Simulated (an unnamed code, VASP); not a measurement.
**ReRhO: VASP beside the unnamed code**

```
Re Rh O
1.0
     2.94881    0.00000    0.00000
     0.00000    2.94881    0.00000
     0.00000    0.00000    4.28745
Re Rh O
1 1 1
Direct
  0.00000 0.00000 0.50000
  0.50000 0.50000 0.00000
  0.50000 0.50000 0.50000
```

Alike in both runs: task relaxation of cell and atoms; functional PBE; k mesh 6 × 6 × 4; occupations gaussian, width 0.1 eV; no spin polarisation.

```csv
,VASP,unnamed code
version,VASP 6.6.1,unnamed code
potentials or method,"VASP PAW PBE potentials, release 64 (Re, Rh_pv, O)","scalar-relativistic, plane waves, PAW"
plane-wave cutoff (eV),600,420
valence electrons in the cell,28,38
```

```csv
,VASP,unnamed code,unnamed code less VASP
"gap on the k mesh at the Fermi level, each at its own relaxed structure (eV)",none,none,-
relaxed volume (Å³/atom),12.51,12.45,-0.055
relaxed length of the cell vector where the two differ most in proportion (Å),4.178,4.205,+0.0272
```

A gap of «none» marks a metal or a gap that the smearing closes. VASP's potentials hold 28 valence electrons a cell and the unnamed code's 38, so a difference there can come from the potentials and not from the codes.

The k mesh is coarse, so the values compare programs but aren't converged. Spin-orbit coupling is off throughout. Noted on VASP's run: too few bands were computed for a metal, which touches its energy and stress.

Cost of the runs:

- unnamed code: 15 s of wall time on 1 thread of an Arm Neoverse N1, started by `dft run input.yaml --threads 1 --pin off --max-ram 2560MiB --backend cpu --events-out ev --progress --plain --runs-dir out`.

Each time is that of a single run on a host shared with other jobs, which can slow it. The unnamed code's time covers its whole relaxation, of 5 steps. The unnamed code was a development build.
